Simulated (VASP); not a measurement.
## Co: single point with PBE

The system is Co.

```
CELL_PARAMETERS angstrom
2.28487 0.00000 0.00000
0.00000 2.28487 0.00000
0.00000 0.00000 2.28487
ATOMIC_POSITIONS crystal
Co 0.00000 0.00000 0.00000
```

```yaml
Program: VASP 6.6.1
Task: single point
Functional: PBE
Potentials_or_basis: VASP PAW PBE potentials, release 64 (Co)
Cutoff: 520 eV
k_mesh: 22 × 22 × 22
Occupations: fermi-dirac, width 0.1 eV
Spin: no spin polarisation
```

```json
{"Pressure": "-0.7 GPa"}
```

Levels at points of the mesh, in eV from the Fermi level:
```csv
k point,band 1,band 2,band 3,band 4,band 5,band 6,band 7,band 8,band 9,band 10
"(0.00, 0.00, 0.00)",-8.20,-3.57,-3.57,0.48,0.48,0.48,20.26,20.26,20.26,24.31
"(0.50, 0.00, 0.00)",-3.85,-3.03,-1.14,-0.83,-0.83,0.60,4.83,24.34,27.34,28.24
"(0.50, 0.50, 0.00)",-4.40,-2.58,-0.56,-0.56,1.38,5.57,5.57,11.97,13.10,31.63
"(0.50, 0.50, 0.50)",-3.22,-3.22,-3.22,1.45,1.45,12.81,12.81,12.81,13.46,17.91
```

Wall time 48 s on 1 thread of Intel Xeon 8259CL, on a shared host, peak memory 0.16 GiB.

Caveat: the run has no spin polarisation. Spin polarisation is off, so any magnetic state and its effect on volume and gap are missing.
